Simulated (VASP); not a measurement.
Set up this calculation in VASP 6.6.1, as the native input.

```
Task                   : single point
Functional             : PBEsol
Potentials or basis    : VASP PAW PBE potentials, release 64 (Cd, Te)
Cutoff                 : 500 eV
k mesh                 : 6 × 6 × 6
Occupations            : gaussian, width 0.01 eV
Spin                   : no spin polarisation
Dipole correction      : no
Further INCAR settings : ALGO = Normal; EDIFF = 1e-06; NBANDS = 16
```

The structure of CdTe (e600) lies in POSCAR:

```
CdTe
1.0
    0.0598912035      3.2564867236      3.2564867236
    3.2564867236      0.0598912035      3.2564867236
    3.2564867236      3.2564867236      0.0598912035
Cd Te
1 1
Direct
    0.0018819961      0.0018819961      0.0018819961
    0.2481180039      0.2481180039      0.2481180039
```

One way to write it, as run:

INCAR

```
PREC = Accurate
ENCUT = 500
EDIFF = 1E-6
ISMEAR = 0
SIGMA = 0.01
LREAL = F
LASPH = T
NELM = 120
ALGO = Normal
ISIF = 2
LWAVE = F
LCHARG = F
GGA = PS
NBANDS = 16
GGA_COMPAT = F
```

KPOINTS

```
regular mesh
0
Gamma
  6 6 6
```

Potentials or basis: VASP PAW PBE potentials, release 64 (Cd, Te).

Launch:

```console
$ cat potpaw_PBE.64/Cd/POTCAR potpaw_PBE.64/Te/POTCAR > POTCAR
$ mpirun -np 1 vasp_std > vasp.out
```

Results of the run:

```
Pressure               : 0.9 GPa
Band gap on the k mesh : 0.64 eV, direct
```

Caveat: the PAW data sets were made with another functional, which shifts forces and pressure a little; spin-orbit coupling is left out, which moves the levels of the heavy elements.

Run time: 65 s on 1 thread of Intel Xeon 8259CL, on a shared host, peak memory 0.22 GiB.
